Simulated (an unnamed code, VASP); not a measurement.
**HfSi2B2 in VASP and in the unnamed code**

INCAR

```
SYSTEM = HfSi2B2
ALGO     = Normal         ! electronic algorithm
EDIFF    = 1E-7           ! SCF threshold, eV
EDIFFG   = -0.01          ! ionic threshold
ENCUT    = 600            ! plane-wave cutoff, eV
GGA      = PE             ! functional
IBRION   = 2              ! ionic algorithm
ISIF     = 3              ! what is computed and relaxed
ISMEAR   = 0              ! smearing method
LASPH    = .TRUE.         ! aspherical terms in the spheres
LCHARG   = .FALSE.        ! write CHGCAR
LREAL    = .FALSE.        ! projectors in reciprocal space
LWAVE    = .FALSE.        ! write WAVECAR
NELM     = 100            ! most SCF steps
NSW      = 100            ! ionic steps
PREC     = Accurate       ! precision mode
SIGMA    = 0.1            ! smearing width, eV
```

File KPOINTS:

```
k-points
0
G
  14 14 14
  0 0 0
```

POSCAR

```
HfSi2B2
1.0
   -1.8012024300      1.8012024300      4.6228816600
    1.8012024300     -1.8012024300      4.6228816600
    1.8012024300      1.8012024300     -4.6228816600
Hf Si B
1 2 2
Direct
    0.0000000000      0.0000000000      0.0000000000
    0.6308742800      0.6308742800      0.0000000000
    0.3691257200      0.3691257200      0.0000000000
    0.7500000000      0.2500000000      0.5000000000
    0.2500000000      0.7500000000      0.5000000000
```

Input for the unnamed code:

```yaml
crystal:
  lattice:
    - [-1.80120243, 1.80120243, 4.62288166]
    - [1.80120243, -1.80120243, 4.62288166]
    - [1.80120243, 1.80120243, -4.62288166]
  atoms:
    - { symbol: Hf, position: [0.0, 0.0, 0.0] }
    - { symbol: Si, position: [0.63087428, 0.63087428, 0.0] }
    - { symbol: Si, position: [0.36912572, 0.36912572, 0.0] }
    - { symbol: B, position: [0.75, 0.25, 0.5] }
    - { symbol: B, position: [0.25, 0.75, 0.5] }
basis:
  ecutwfc: 420
kpoints:
  mp_grid: { grid: [14, 14, 14] }
hamiltonian:
  xc: pbe
scf:
  occupations: { method: gaussian, width: 0.1 }
output:
  forces: true
  stress: true
  eigenvalues: true
relax:
  adjacent_minimum: "off"
  f_tol: 0.01
  max_steps: 80
  cell: { stress_tol: 0.05 }
```

Change from the starting cell: species swapped into the SmCo2Ge2 type (I4/mmm, No. 139).

Alike in both runs: task relaxation of cell and atoms; functional PBE; k mesh 14 × 14 × 14; occupations gaussian, width 0.1 eV; no spin polarisation.

|  | VASP | unnamed code |
| --- | --- | --- |
| version | VASP 6.6.1 | unnamed code |
| potentials or method | VASP PAW PBE potentials, release 64 (Hf_pv, Si, B) | scalar-relativistic, plane waves, PAW |
| plane-wave cutoff (eV) | 600 | 420 |
| valence electrons in the cell | 24 | 40 |

|  | VASP | unnamed code | unnamed code less VASP |
| --- | --- | --- | --- |
| gap on the k mesh at the Fermi level, each at its own relaxed structure (eV) | none | none | - |
| relaxed volume (Å³/atom) | 12.21 | 12.26 | +0.050 |
| relaxed length of the cell vector where the two differ most in proportion (Å) | 4.779 | 4.784 | +0.0049 |

A gap of «none» marks a metal or a gap that the smearing closes. VASP's potentials hold 24 valence electrons a cell and the unnamed code's 40, so a difference there can come from the potentials and not from the codes.

Neither program's run includes spin-orbit coupling.

Run times:

|  | VASP | unnamed code |
| --- | --- | --- |
| wall time | not given | 163 s |
| run on | 1 core | 1 thread |
| processor | Intel Xeon 6975P-C (Granite Rapids) | Intel Xeon Platinum 8488C (Sapphire Rapids) |
| launch command | `mpirun -np 1 vasp_std > vasp.out` | `dft run input.yaml --threads 1 --pin off --max-ram 2560MiB --backend cpu --events-out ev --progress --plain --runs-dir out` |

Each run was timed once on a host shared with other jobs, which can slow it. The unnamed code's time covers its whole relaxation, of 11 steps. The unnamed code was a development build.
